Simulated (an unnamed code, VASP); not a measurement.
**WSe2 in VASP and in the unnamed code**

POSCAR

```
WSe2
1.0
    3.1222988167      0.0000000000      0.0000000000
   -1.5611494084      2.7039900934      0.0000000000
    0.0000000000      0.0000000000     18.8110946297
W Se
1 2
Direct
    0.0000000000      0.0000000000      0.0000000000
    0.3333333333      0.6666666667      0.0997865200
    0.3333333333      0.6666666667      0.9002134800
```

INCAR.step1

```
PREC = Accurate ; ENCUT = 520
ISMEAR = 0 ; SIGMA = 0.05
LREAL = False ; LASPH = True
NELM = 60 ; NBANDS = 20
GGA = PE ; ALGO = Normal
EDIFF = 1E-4 ; LWAVE = True
LCHARG = False
```

The input INCAR.step2:

```
PREC = Accurate ; ENCUT = 520
EDIFF = 1E-6 ; ISMEAR = 0
SIGMA = 0.05 ; LREAL = False
LASPH = True ; NELM = 60
ALGO = Normal ; ISIF = 2
LWAVE = False ; LCHARG = False
METAGGA = R2SCAN ; LMIXTAU = True
NBANDS = 20 ; ISTART = 1
```

Contents of KPOINTS:

```
regular mesh
0
Gamma
  12 12 2
```

Input for the unnamed code:

```yaml
crystal:
  lattice:
    - [3.1222988167, 0.0, 0.0]
    - [-1.5611494084, 2.7039900934, 0.0]
    - [0.0, 0.0, 18.8110946297]
  atoms:
    - { symbol: W, position: [0.0, 0.0, 0.0] }
    - { symbol: Se, position: [0.3333333333, 0.6666666667, 0.09978652] }
    - { symbol: Se, position: [0.3333333333, 0.6666666667, 0.90021348] }
basis:
  ecutwfc: 500
kpoints:
  mp_grid: { grid: [12, 12, 2] }
hamiltonian:
  xc: r2scan
scf:
  occupations: { method: gaussian, width: 0.05 }
output:
  forces: true
  stress: true
  eigenvalues: true
```

Alike in both runs: task single point; functional r2SCAN; k mesh 12 × 12 × 2; occupations gaussian, width 0.05 eV; no spin polarisation.

|  | VASP | unnamed code |
| --- | --- | --- |
| version | VASP 6.6.1 | unnamed code |
| potentials or method | VASP PAW PBE potentials, release 64 (W_sv, Se) | scalar-relativistic, plane waves, PAW |
| plane-wave cutoff (eV) | 520 | 500 |
| valence electrons in the cell | 26 | 46 |

The unnamed code gave:

* gap on the k mesh at the Fermi level (eV): 1.15
* least direct gap on the mesh (eV): 1.57
* rms of the force components (eV/Å): 1.046

Question: What did VASP give for the same quantities?

Answer: gap on the k mesh at the Fermi level (eV): 1.15; least direct gap on the mesh (eV): 1.57; rms of the force components (eV/Å): 1.030.

VASP's potentials were made for PBE, not for r2SCAN. Atom by atom the forces differ by 0.016 eV/Å (rms over components). VASP's potentials hold 26 valence electrons a cell and the unnamed code's 46, so a difference there can come from the potentials and not from the codes.

Spin-orbit coupling is off throughout.

Cost of the runs:

- unnamed code: 48 s of wall time on 1 thread of an Intel Xeon at 2.5 GHz (Skylake/Cascade Lake), started by `dft run input.yaml --threads 1 --pin off --max-ram 2560MiB --backend cpu --events-out ev --progress --plain --runs-dir out`.

Each time is that of a single run on a host shared with other jobs, which can slow it. A time includes anything else that the run computed. The unnamed code was a development build.
